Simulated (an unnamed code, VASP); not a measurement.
Zr3TaZn: VASP beside the unnamed code

```
CELL_PARAMETERS angstrom
4.90410 0.00000 0.00000
0.00000 4.90410 0.00000
0.00000 0.00000 4.90410
ATOMIC_POSITIONS crystal
Zr 0.00000 0.50000 0.50000
Zr 0.50000 0.00000 0.50000
Zr 0.50000 0.50000 0.00000
Ta 0.00000 0.00000 0.00000
Zn 0.50000 0.50000 0.50000
```

Alike in both runs: functional PBE; k mesh 4 × 4 × 4; occupations gaussian, width 0.1 eV; no spin polarisation.

The unnamed code relaxed the structure, and its values are those at the end. VASP's run is a single point on that final structure, the one shown.

|  | VASP | unnamed code |
| --- | --- | --- |
| version | VASP 6.6.1 | unnamed code |
| potentials or method | VASP PAW PBE potentials, release 64 (Zr_sv, Ta_pv, Zn) | scalar-relativistic, plane waves, PAW |
| plane-wave cutoff (eV) | 520 | 420 |
| valence electrons in the cell | 59 | 61 |

|  | VASP | unnamed code | unnamed code less VASP |
| --- | --- | --- | --- |
| gap on the k mesh at the Fermi level (eV) | none | none | - |
| pressure (GPa) | 0.2 | 0.0 | -0.14 |

A gap of «none» marks a metal or a gap that the smearing closes. VASP's potentials hold 59 valence electrons a cell and the unnamed code's 61, so a difference there can come from the potentials and not from the codes.

Spin-orbit coupling is off throughout.

Run times:

|  | VASP | unnamed code |
| --- | --- | --- |
| wall time | not given | 21 s |
| run on | 1 core | 1 thread |
| processor | Intel Xeon Platinum 8375C (Ice Lake) | Intel Xeon at 2.7 GHz |
| launch command | `mpirun -np 1 vasp_std > vasp.out` | `dft run input.yaml --threads 1 --pin off --max-ram 2560MiB --backend cpu --events-out ev --progress --plain --runs-dir out` |

Each time is that of a single run on a host shared with other jobs, which can slow it. The unnamed code's time covers its whole relaxation, of 8 steps. The unnamed code was a development build.
